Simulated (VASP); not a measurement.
Here is a VASP 6.6.1 calculation.

File INCAR:

```
SYSTEM = Zn
PREC = Accurate ; ENCUT = 520
EDIFF = 1E-6 ; ISMEAR = 0
SIGMA = 0.15 ; LREAL = .FALSE.
LASPH = .TRUE. ; NELM = 100
ALGO = Fast ; ISIF = 2
LWAVE = .FALSE. ; LCHARG = .FALSE.
GGA = PE ; NBANDS = 19
```

Contents of KPOINTS:

```
regular mesh
0
G
  24 24 10
  0 0 0
```

POSCAR

```
Zn
1.0
    2.7047700240      0.0000000000      0.0000000000
   -1.3523850120      2.3423995522      0.0000000000
    0.0000000000      0.0000000000      4.9467000000
Zn
2
Direct
    0.3333333333      0.6666666667      0.2500000000
    0.6666666667      0.3333333333      0.7500000000
```

Potentials or basis: VASP PAW PBE potentials, release 64 (Zn).

The run is started by

```console
$ cat potpaw_PBE.64/Zn/POTCAR > POTCAR
$ mpirun -np 1 vasp_std > vasp.out
```

Question: What does it give for the pressure?

Answer: -2.3 GPa.

Question: Predict the band gap on the k mesh.

Answer: Zero (bands 12 and 13 overlap by 4.24 eV).

Stress tensor (GPa, compression positive):
```
-3.16  0.00  0.00
 0.00 -3.16  0.00
 0.00  0.00 -0.51
```

Caveat: the cell differs from its parent crystal (strain +0.0150 x Voigt [1, 1, 0, 0, 0, 0]).

Cost: the PBE single point behind this (2 atoms in its input) needed 4.2 min of wall time on one MPI rank of Intel Xeon 8259CL. The host was shared, so the time is rough.
